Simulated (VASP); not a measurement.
Set up this calculation in VASP 6.6.1, as the native input.

```
Task                   : single point
Functional             : PBE
Potentials or basis    : VASP PAW PBE potentials, release 64 (Mg, Zn, Te, S)
Cutoff                 : 520 eV
k mesh                 : 10 × 10 × 4
Occupations            : gaussian, width 0.1 eV
Spin                   : no spin polarisation
Dipole correction      : no
Further INCAR settings : ALGO = Normal; EDIFF = 1e-06; NBANDS = 31
```

The structure of MgZn2TeS2 lies in POSCAR:

```
MgZn2TeS2
1.0
    3.7790118304      0.0000000000      0.0000000000
    0.0000000000      3.7790118304      0.0000000000
    0.0000000000      0.0000000000     10.9870078821
Mg Zn Te S
1 2 1 2
Direct
    0.0000000000      0.0000000000      0.0000000000
    0.5000000000      0.0000000000      0.5899334507
    0.0000000000      0.5000000000      0.4100665493
    0.5000000000      0.5000000000      0.0000000000
    0.5000000000      0.0000000000      0.3765616926
    0.0000000000      0.5000000000      0.6234383074
```

The cell was generated, and may not be a known phase.

The input as run:

INCAR

```
SYSTEM = MgZn2TeS2
PREC = Accurate
ENCUT = 520
EDIFF = 1E-6
ISMEAR = 0
SIGMA = 0.1
LREAL = .False.
LASPH = .True.
NELM = 100
ALGO = Normal
ISIF = 2
LWAVE = .False.
LCHARG = .False.
GGA = PE
NBANDS = 31
```

KPOINTS

```
Automatic mesh
0
Gamma
  10 10 4
  0 0 0
```

Potentials or basis: VASP PAW PBE potentials, release 64 (Mg, Zn, Te, S).

Command:

```sh
$ cat potpaw_PBE.64/Mg/POTCAR potpaw_PBE.64/Zn/POTCAR potpaw_PBE.64/Te/POTCAR potpaw_PBE.64/S/POTCAR > POTCAR
$ mpirun -np 1 vasp_std > vasp.out
```

Results of the run:

| Item | Value |
| --- | --- |
| Pressure | 0.0 GPa |
| Largest force | 0.034 eV/Å |
| Band gap on the k mesh | 0.07 eV (least direct gap 0.37 eV) |

Caveat: semilocal functionals underestimate gaps, and a narrow one can read as zero; spin-orbit coupling is left out, which moves the levels of the heavy elements.

Run time: 2.5 min on 1 thread of Intel(R) Xeon(R) 6975P-C (Granite Rapids) (shared host), peak memory 0.45 GiB.
